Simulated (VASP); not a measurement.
# InP in VASP: notebook, part 2 of 2

VASP 6.6.1. The steps go on from the part before.

## Step 3: Single point, PBE

This run uses another cell than the first one.

INCAR reads:

```
SYSTEM = InP
PREC     = Accurate       ! precision mode
ENCUT    = 400            ! plane-wave cutoff, eV
EDIFF    = 1E-6           ! SCF threshold, eV
ISMEAR   = 0              ! smearing method
SIGMA    = 0.02           ! smearing width, eV
LREAL    = .FALSE.        ! projectors in reciprocal space
LASPH    = .TRUE.         ! aspherical terms in the spheres
NELM     = 120            ! most SCF steps
ALGO     = Normal         ! electronic algorithm
ISIF     = 2              ! what is computed and relaxed
LWAVE    = .FALSE.        ! write WAVECAR
LCHARG   = .FALSE.        ! write CHGCAR
LDIPOL   = .TRUE.       
IDIPOL   = 3            
DIPOL    = 0.5 0.5 0.500
GGA      = PE             ! functional
NBANDS   = 16             ! bands
GGA_COMPAT= .FALSE.      
NELMDL   = -8
```

KPOINTS reads:

```
regular mesh
0
G
  9 9 1
  0 0 0
```

POSCAR reads:

```
InP
1.0
    4.3660000000      0.0000000000      0.0000000000
   -2.1830000000      3.7810669129      0.0000000000
    0.0000000000      0.0000000000     28.0000000000
In P
1 1
Direct
    0.3333333333      0.6666666667      0.5178571429
    0.6666666667      0.3333333333      0.4821428571
```

Potentials or basis: VASP PAW PBE potentials, release 64 (In_d, P).

Launch:

```sh
$ cat potpaw_PBE.64/In_d/POTCAR potpaw_PBE.64/P/POTCAR > POTCAR
$ mpirun -np 1 vasp_std > vasp.out
```

OUTCAR:

```text
SYSTEM = InP
   PREC = Accurate
   ENCUT = 400
   EDIFF = 1E-6
   ISMEAR = 0
   LREAL = .FALSE.
   LASPH = .TRUE.
   NELM = 120
   ISIF = 2
   GGA = PE
   NELMDL = -8

 ion  position               nearest neighbor table
   1  0.333  0.667  0.518-   2 2.71   2 2.71   2 2.71
   2  0.667  0.333  0.482-   1 2.71   1 2.71   1 2.71

  LATTYP: Found a hexagonal cell.
 ALAT       =     4.3660000000
 C/A-ratio  =     6.4131928539

  Lattice vectors:

 A1 = (   4.3660000000,   0.0000000000,   0.0000000000)
 A2 = (  -2.1830000000,   3.7810669129,   0.0000000000)
 A3 = (   0.0000000000,   0.0000000000,  28.0000000000)

Analysis of symmetry for initial positions (statically):
=====================================================================
 Subroutine PRICEL returns:
 Original cell was already a primitive cell.

 Routine SETGRP: Setting up the symmetry group for a
 hexagonal supercell.

 Subroutine GETGRP returns: Found  6 space group operations
 (whereof  6 operations were pure point group operations)
 out of a pool of 24 trial point group operations.

The static configuration has the point symmetry C_3v.

Analysis of symmetry for dynamics (positions and initial velocities):
=====================================================================
 Subroutine PRICEL returns:
 Original cell was already a primitive cell.

 Routine SETGRP: Setting up the symmetry group for a
 hexagonal supercell.

 Subroutine GETGRP returns: Found  6 space group operations
 (whereof  6 operations were pure point group operations)
 out of a pool of 24 trial point group operations.

The dynamic configuration has the point symmetry C_3v.

 Subroutine INISYM returns: Found  6 space group operations
 (whereof  6 operations are pure point group operations),
 and found     1 'primitive' translations

----------------------------------------------------------------------------------------

                                     Primitive cell

  volume of cell :     462.2279

  direct lattice vectors                    reciprocal lattice vectors
     4.366000000  0.000000000  0.000000000     0.229042602  0.132237808  0.000000000
    -2.183000000  3.781066913  0.000000000     0.000000000  0.264475616  0.000000000
     0.000000000  0.000000000 28.000000000     0.000000000  0.000000000  0.035714286

  length of vectors
     4.366000000  4.366000000 28.000000000     0.264475616  0.264475616  0.035714286

  position of ions in fractional coordinates (direct lattice)
     0.333333333  0.666666667  0.517857143
     0.666666667  0.333333333  0.482142857

  ion indices of the primitive-cell ions
   primitive index   ion index
                 1           1
                 2           2

----------------------------------------------------------------------------------------

 KPOINTS: regular mesh

Automatic generation of k-mesh.
 Grid dimensions read from file:
 generate k-points for:    9    9    1

 Generating k-lattice:

  Cartesian coordinates                     Fractional coordinates (reciprocal lattice)
[... 21 lines left out ...]
  0.444444  0.000000  0.000000      6.000000
  0.111111  0.111111  0.000000      6.000000
  0.222222  0.111111  0.000000     12.000000
  0.333333  0.111111  0.000000     12.000000
  0.444444  0.111111  0.000000      6.000000
  0.222222  0.222222  0.000000      6.000000
  0.333333  0.222222  0.000000     12.000000
  0.333333  0.333333  0.000000      2.000000
   k-points           NKPTS =     12   k-points in BZ     NKDIM =     12   number of bands    NBANDS=     16
   number of dos      NEDOS =    301   number of ions     NIONS =      2
   total plane-waves  NPLWV = 150528
   dimension x,y,z NGX =    28 NGY =   28 NGZ =  192
   dimension x,y,z NGXF=    56 NGYF=   56 NGZF=  384
   ions per type =               1   1
   NGX,Y,Z   is equivalent  to a cutoff of  10.66, 10.66, 11.40 a.u.
   NGXF,Y,Z  is equivalent  to a cutoff of  21.32, 21.32, 22.80 a.u.
 SYSTEM =  InP
   PREC   = accura    normal or accurate (medium, high low for compatibility)
   ISTART =      0    job   : 0-new  1-cont  2-samecut
   ICHARG =      2    charge: 1-file 2-atom 10-const
   ISPIN  =      1    spin polarized calculation?
   LNONCOLLINEAR =      F non collinear calculations
   LSORBIT =      F    spin-orbit coupling
   LASPH  =      T    aspherical Exc in radial PAW
   ENCUT  =  400.0 eV  29.40 Ry    5.42 a.u.   7.12  7.12 45.66*2*pi/ulx,y,z
   NELM   =    120;   NELMIN=  2; NELMDL= -8     # of ELM steps
   EDIFF  = 0.1E-05   stopping-criterion for ELM
   LREAL  =      F    real-space projection
   EDIFFG = 0.1E-04   stopping-criterion for IOM
   NSW    =      0    number of steps for IOM
   IBRION =     -1    ionic relax: 0-MD 1-quasi-New 2-CG
   NFREE  =      0    steps in history (QN), initial steepest desc. (CG)
   ISIF   =      2    stress and relaxation
   ISYM   =      2    0-nonsym 1-usesym 2-fastsym
   POTIM  = 0.5000    time-step for ionic-motion
   TEBEG  =    0.0;   TEEND  =   0.0 temperature during run
   PSTRESS=    0.0 pullay stress
   NELECT =      18.0000    total number of electrons
   NUPDOWN=      -1.0000    fix difference up-down
   EMIN   =  10.00;   EMAX   =-10.00  energy-range for DOS
   EFERMI =   0.00;   METHOD = LEGACY
   ISMEAR =     0;   SIGMA  =   0.02  broadening in eV -4-tet -1-fermi 0-gaus
   EFERMI_NEDOS =   21; number of points for ismear=-14 and -15
   IALGO  =     38    algorithm
   IMIX   =      4    mixing-type and parameters
     AMIX     =   0.40;   BMIX     =  1.00
     AMIX_MAG =   1.60;   BMIX_MAG =  1.00
  volume/ion in A,a.u.               =     231.11      1559.63
  Fermi-wavevector in a.u.,A,eV,Ry     =   0.554899  1.048606  4.189403  0.307912
  Thomas-Fermi vector in A             =   1.588403
   LORBIT       =      0    0 simple, 1 ext, 2 COOP (PROOUT), +10 PAW based schemes
   GGA     = PE    functional components
   LHFCALC =     F    Hartree Fock is set to
   AEXX    =    0.0000 exact exchange contribution
   IVDW    =     0    specifies the selected vdW correction
   LEPSILON=     F    determine dielectric tensor
   LRPA    =     F    only Hartree local field effects (RPA)
 non-spin polarized calculation
 Gauss-broadening in eV      SIGMA  =   0.02
  energy-cutoff  :      400.00
  volume of cell :      462.23
 maximum number of plane-waves:      8463
   NGX = 15   NGY = 15   NGZ = 91

 dipolmoment           0.000000      0.000000      0.000004 electrons x Angstroem

 number of electron      18.0000000 magnetization

 dipolmoment           0.000000      0.000000     -0.151365 electrons x Angstroem

 Free energy of the ion-electron system (eV)
  ---------------------------------------------------
  ext. energy  EPLUGINS =         0.00000000
  ---------------------------------------------------
  free energy    TOTEN  =        -7.06866368 eV

  energy without entropy =       -7.06866368  energy(sigma->0) =       -7.06866368

 E-fermi :  -3.5298     XC(G=0):  -1.5678

 val. band max:       -3.6654136433   @ k =   0.0000   0.0000   0.0000
 cond. band min:      -2.6794629694   @ k =   0.3333   0.3333   0.0000
 fundamental gap:      0.9859506740
 Fermi energy:        -3.5298067002

 k-point     1 :       0.0000    0.0000    0.0000
  band No.  band energies     occupation
      1     -17.6862      2.00000
      2     -17.6198      2.00000
      3     -17.6198      2.00000
      4     -17.5025      2.00000
      5     -17.5025      2.00000
      6     -13.2063      2.00000
[... 205 lines left out ...]
      3     -17.6288      2.00000
      4     -17.5084      2.00000
      5     -17.4739      2.00000
      6     -12.0912      2.00000
[... 8 lines left out ...]
     15       3.3621      0.00000
     16       3.5869      0.00000

------------------------ aborting loop because EDIFF is reached ----------------------------------------

 vacuum level on the upper side and lower side of the slab       (xc-potential included)        -0.820         0.805

  FORCE on cell =-STRESS in cart. coord.  units (eV):
  Direction    XX          YY          ZZ          XY          YZ          ZX
  --------------------------------------------------------------------------------------
  -------------------------------------------------------------------------------------
  Total       -2.7829987     -2.7829987     -1.6027035      0.0000000      0.0000000     -0.0000000
  in kB       -9.6464487     -9.6464487     -5.5553014      0.0000000      0.0000000     -0.0000000
  external PRESSURE =      -8.2827329 kB  Pullay stress =       0.0000000 kB

 VOLUME and BASIS-vectors are now :
 -----------------------------------------------------------------------------
  energy-cutoff  :      400.00
  volume of cell :      462.23
      direct lattice vectors                 reciprocal lattice vectors
     4.366000000  0.000000000  0.000000000     0.229042602  0.132237808  0.000000000
    -2.183000000  3.781066913  0.000000000     0.000000000  0.264475616  0.000000000
     0.000000000  0.000000000 28.000000000     0.000000000  0.000000000  0.035714286

 POSITION                                       TOTAL-FORCE (eV/Angst)
 -----------------------------------------------------------------------------------
     -0.00000      2.52071     14.50000        -0.000000      0.000000     -1.589049
      2.18300      1.26036     13.50000         0.000000     -0.000000      1.589049
 -----------------------------------------------------------------------------------
    total drift:                               -0.000001      0.000001     -0.000301

  FREE ENERGIE OF THE ION-ELECTRON SYSTEM (eV)
  ---------------------------------------------------
  free  energy   TOTEN  =        -7.0686636817 eV

  energy  without entropy=       -7.0686636817  energy(sigma->0) =       -7.06866368

 vacuum level on the upper side and lower side of the slab         0.202         1.873
```

It took 1.7 min on 1 thread of Intel Xeon 8481C, shared host; peak memory 0.4 GiB.

What came out:

```
Free energy            : -7.0687 eV
Largest force          : 1.589 eV/Å
Band gap on the k mesh : 0.99 eV (least direct gap 1.03 eV)
```

Forces in eV/Å, atoms in the order of the input:
```
In   0.000  0.000 -1.589
P    0.000  0.000  1.589
```

Levels at points of the mesh, in eV from the valence-band top:
```tsv
k point	band 7	band 8	band 9	band 10	band 11	band 12
(0.00, 0.00, 0.00)	-2.90	0.00	0.00	1.03	2.38	3.97
```

Caveat: spin-orbit coupling is left out, which moves the levels of the heavy elements.

## Step 4: Single point, PBE

This run uses another cell than the first one.

INCAR reads:

```
  PREC = Accurate
  ENCUT = 400
  EDIFF = 1E-6
  ISMEAR = 0
  SIGMA = 0.02
  LREAL = False
  LASPH = True
  NELM = 120
  ALGO = Normal
  ISIF = 2
  LWAVE = False
  LCHARG = False
  LDIPOL = True
  IDIPOL = 3
  DIPOL = 0.5 0.5 0.500
  GGA = PE
  NBANDS = 16
  GGA_COMPAT = False
  NELMDL = -8
```

KPOINTS reads:

```
regular mesh
0
Gamma
  9 9 1
```

POSCAR reads:

```
InP
1.0
    4.3660000000      0.0000000000      0.0000000000
   -2.1830000000      3.7810669129      0.0000000000
    0.0000000000      0.0000000000     28.0000000000
In P
1 1
Direct
    0.3333333333      0.6666666667      0.5076607143
    0.6666666667      0.3333333333      0.4923392857
```

Potentials or basis: VASP PAW PBE potentials, release 64 (In_d, P).

Launch:

```sh
$ cat potpaw_PBE.64/In_d/POTCAR potpaw_PBE.64/P/POTCAR > POTCAR
$ mpirun -np 1 vasp_std > vasp.out
```

OUTCAR:

```text
PREC = Accurate
   ENCUT = 400
   EDIFF = 1E-6
   ISMEAR = 0
   LREAL = False
   LASPH = True
   NELM = 120
   ISIF = 2
   GGA = PE
   NELMDL = -8

 ion  position               nearest neighbor table
   1  0.333  0.667  0.508-   2 2.56   2 2.56   2 2.56
   2  0.667  0.333  0.492-   1 2.56   1 2.56   1 2.56

  LATTYP: Found a hexagonal cell.
 ALAT       =     4.3660000000
 C/A-ratio  =     6.4131928539

  Lattice vectors:

 A1 = (   4.3660000000,   0.0000000000,   0.0000000000)
 A2 = (  -2.1830000000,   3.7810669129,   0.0000000000)
 A3 = (   0.0000000000,   0.0000000000,  28.0000000000)

Analysis of symmetry for initial positions (statically):
=====================================================================
 Subroutine PRICEL returns:
 Original cell was already a primitive cell.

 Routine SETGRP: Setting up the symmetry group for a
 hexagonal supercell.

 Subroutine GETGRP returns: Found  6 space group operations
 (whereof  6 operations were pure point group operations)
 out of a pool of 24 trial point group operations.

The static configuration has the point symmetry C_3v.

Analysis of symmetry for dynamics (positions and initial velocities):
=====================================================================
 Subroutine PRICEL returns:
 Original cell was already a primitive cell.

 Routine SETGRP: Setting up the symmetry group for a
 hexagonal supercell.

 Subroutine GETGRP returns: Found  6 space group operations
 (whereof  6 operations were pure point group operations)
 out of a pool of 24 trial point group operations.

The dynamic configuration has the point symmetry C_3v.

 Subroutine INISYM returns: Found  6 space group operations
 (whereof  6 operations are pure point group operations),
 and found     1 'primitive' translations

----------------------------------------------------------------------------------------

                                     Primitive cell

  volume of cell :     462.2279

[... 100 lines left out ...]
   GGA     = PE    functional components
   LHFCALC =     F    Hartree Fock is set to
   AEXX    =    0.0000 exact exchange contribution
   IVDW    =     0    specifies the selected vdW correction
   LEPSILON=     F    determine dielectric tensor
   LRPA    =     F    only Hartree local field effects (RPA)
 non-spin polarized calculation
 Gauss-broadening in eV      SIGMA  =   0.02
  energy-cutoff  :      400.00
  volume of cell :      462.23
 maximum number of plane-waves:      8463
   NGX = 15   NGY = 15   NGZ = 91

 dipolmoment           0.000000      0.000000      0.000002 electrons x Angstroem

 number of electron      17.9999999 magnetization

 dipolmoment           0.000000      0.000000     -0.073329 electrons x Angstroem

 Free energy of the ion-electron system (eV)
  ---------------------------------------------------
  ext. energy  EPLUGINS =         0.00000000
  ---------------------------------------------------
  free energy    TOTEN  =        -7.47380624 eV

  energy without entropy =       -7.47380624  energy(sigma->0) =       -7.47380624

 E-fermi :  -3.8880     XC(G=0):  -1.5170

 val. band max:       -4.0310505940   @ k =   0.3333   0.3333   0.0000
 cond. band min:      -3.6612044602   @ k =   0.0000   0.0000   0.0000
 fundamental gap:      0.3698461338
 Fermi energy:        -3.8880213018

 k-point     1 :       0.0000    0.0000    0.0000
  band No.  band energies     occupation
      1     -18.2361      2.00000
      2     -18.0990      2.00000
      3     -18.0990      2.00000
      4     -18.0398      2.00000
      5     -18.0398      2.00000
      6     -13.9043      2.00000
[... 205 lines left out ...]
      3     -18.0896      2.00000
      4     -18.0517      2.00000
      5     -18.0101      2.00000
      6     -12.6432      2.00000
[... 8 lines left out ...]
     15       3.2668      0.00000
     16       3.5653      0.00000

------------------------ aborting loop because EDIFF is reached ----------------------------------------

 vacuum level on the upper side and lower side of the slab       (xc-potential included)        -0.401         0.387

  FORCE on cell =-STRESS in cart. coord.  units (eV):
  Direction    XX          YY          ZZ          XY          YZ          ZX
  --------------------------------------------------------------------------------------
  -------------------------------------------------------------------------------------
  Total       -2.0790229     -2.0790229     -0.0322986     -0.0000000     -0.0000000      0.0000000
  in kB       -7.2063232     -7.2063232     -0.1119535     -0.0000000     -0.0000000      0.0000000
  external PRESSURE =      -4.8415333 kB  Pullay stress =       0.0000000 kB

 VOLUME and BASIS-vectors are now :
 -----------------------------------------------------------------------------
  energy-cutoff  :      400.00
  volume of cell :      462.23
      direct lattice vectors                 reciprocal lattice vectors
     4.366000000  0.000000000  0.000000000     0.229042602  0.132237808  0.000000000
    -2.183000000  3.781066913  0.000000000     0.000000000  0.264475616  0.000000000
     0.000000000  0.000000000 28.000000000     0.000000000  0.000000000  0.035714286

 POSITION                                       TOTAL-FORCE (eV/Angst)
 -----------------------------------------------------------------------------------
     -0.00000      2.52071     14.21450         0.000000      0.000000     -0.034715
      2.18300      1.26036     13.78550        -0.000000     -0.000000      0.034715
 -----------------------------------------------------------------------------------
    total drift:                               -0.000001      0.000002     -0.000013

  FREE ENERGIE OF THE ION-ELECTRON SYSTEM (eV)
  ---------------------------------------------------
  free  energy   TOTEN  =        -7.4738062389 eV

  energy  without entropy=       -7.4738062389  energy(sigma->0) =       -7.47380624

 vacuum level on the upper side and lower side of the slab         0.693         1.497
```

Wall time 91 s (1 thread of Intel Xeon 8481C, shared host); peak memory 0.4 GiB.

What came out:

```
Free energy            : -7.4738 eV
Largest force          : 0.035 eV/Å
Band gap on the k mesh : 0.37 eV (least direct gap 0.81 eV)
```

Forces on the atoms (eV/Å):
```
In   0.000  0.000 -0.035
P    0.000  0.000  0.035
```

Levels at points of the mesh, in eV from the valence-band top:
```csv
k point,band 7,band 8,band 9,band 10,band 11,band 12
"(0.00, 0.00, 0.00)",-1.80,-0.44,-0.44,0.37,3.61,4.62
```

Caveat: semilocal functionals underestimate gaps, and a narrow one can read as zero; spin-orbit coupling is left out, which moves the levels of the heavy elements.

## Step 5: Summary

| cell | gap on the mesh (eV) | largest force (eV/Å) |
| --- | --- | --- |
| a = 4.094, b = 4.094, c = 28.000 Å, angles 90.0, 90.0, 120.0°, 2 atoms, atomic positions A | 1.23 | 0.75 |
| a = 4.366, b = 4.366, c = 28.000 Å, angles 90.0, 90.0, 120.0°, 2 atoms, atomic positions B | 0.99 | 1.59 |
| a = 4.366, b = 4.366, c = 28.000 Å, angles 90.0, 90.0, 120.0°, 2 atoms, atomic positions C | 0.37 | 0.03 |

Alike in all rows: task single point; level PBE; potentials or basis VASP PAW PBE potentials, release 64 (In_d, P); no spin polarisation; k mesh 9 × 9 × 1; cutoff (eV) 400; smearing gaussian 0.02 eV.

Caveats: spin-orbit coupling is left out, which moves the levels of the heavy elements; semilocal functionals underestimate gaps, and a narrow one can read as zero (at least some runs).

Absolute energies hang on the potentials; compare differences alone.
